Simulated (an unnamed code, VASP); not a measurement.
Two plane-wave programs on BaS

INCAR

```
SYSTEM = BaS
ALGO = Normal
EDIFF = 1E-7
ENCUT = 520
GGA = PE
ISIF = 2
ISMEAR = 0
LASPH = .True.
LCHARG = .True.
LELF = .True.
LREAL = .False.
LVHAR = .True.
LWAVE = .False.
NBANDS = 24
NELM = 60
PREC = Accurate
SIGMA = 0.01
```

The input KPOINTS:

```
k-points
0
Gamma
  6 6 4
  0 0 0
```

Contents of POSCAR:

```
BaS
1.0
    5.3818559345      0.0000000000      0.0000000000
   -2.6909279672      4.6608239588      0.0000000000
    0.0000000000      0.0000000000      6.3833231674
Ba S
2 2
Direct
    0.3333333333      0.6666666667     -0.0625000000
    0.6666666667      0.3333333333      0.4375000000
    0.3333333333      0.6666666667      0.4375000000
    0.6666666667      0.3333333333      0.9375000000
```

Input for the unnamed code:

```yaml
crystal:
  lattice:
    - [5.3818559345, 0.0, 0.0]
    - [-2.6909279672, 4.6608239588, 0.0]
    - [0.0, 0.0, 6.3833231674]
  atoms:
    - { symbol: Ba, position: [0.3333333333, 0.6666666667, -0.0625] }
    - { symbol: Ba, position: [0.6666666667, 0.3333333333, 0.4375] }
    - { symbol: S, position: [0.3333333333, 0.6666666667, 0.4375] }
    - { symbol: S, position: [0.6666666667, 0.3333333333, 0.9375] }
kpoints:
  mp_grid: { grid: [6, 6, 4] }
  band_path:
    path:
      - [0.0, 0.0, 0.0]
      - [0.5, 0.0, 0.0]
      - [0.3333333333, 0.3333333333, 0.0]
      - [0.0, 0.0, 0.5]
      - [0.5, 0.0, 0.5]
      - [0.3333333333, 0.3333333333, 0.5]
    npoints: 1
hamiltonian:
  xc: pbe
scf:
  occupations: { method: fixed }
  n_extra_bands: 5
output:
  forces: true
  stress: true
  eigenvalues: true
```

Alike in both runs: task single point; functional PBE; k mesh 6 × 6 × 4; no spin polarisation.

```csv
,VASP,unnamed code
version,VASP 6.6.1,unnamed code
potentials or method,"VASP PAW PBE potentials, release 64 (Ba_sv, S)","plane waves, PAW"
plane-wave cutoff (eV),520,420
occupations,"gaussian, width 0.01 eV",fixed
valence electrons in the cell,32,32
```

```tsv
	VASP	unnamed code	unnamed code less VASP
gap on the k mesh at the Fermi level (eV)	2.47	2.56	+0.090
pressure (GPa)	0.5	0.0	-0.45
traceless stress, the component that is largest in VASP (GPa)	0.07	0.00	-0.073
```

Spin-orbit coupling is off throughout.

Time and hardware:

|  | unnamed code | VASP |
| --- | --- | --- |
| wall time | 3.1 s | not given |
| run on | 2 threads | 1 core |
| processor | Arm Neoverse V1 | Intel Xeon 8259CL |
| launch command | `dft run input.yaml --threads 2 --pin off --max-ram 2764MiB --backend cpu --events-out ev --progress --plain --runs-dir out` | `mpirun -np 1 vasp_std > vasp.out` |

Each run was timed once on a shared host, so it is rough. A time includes anything else that the run computed. The unnamed code was a development build.
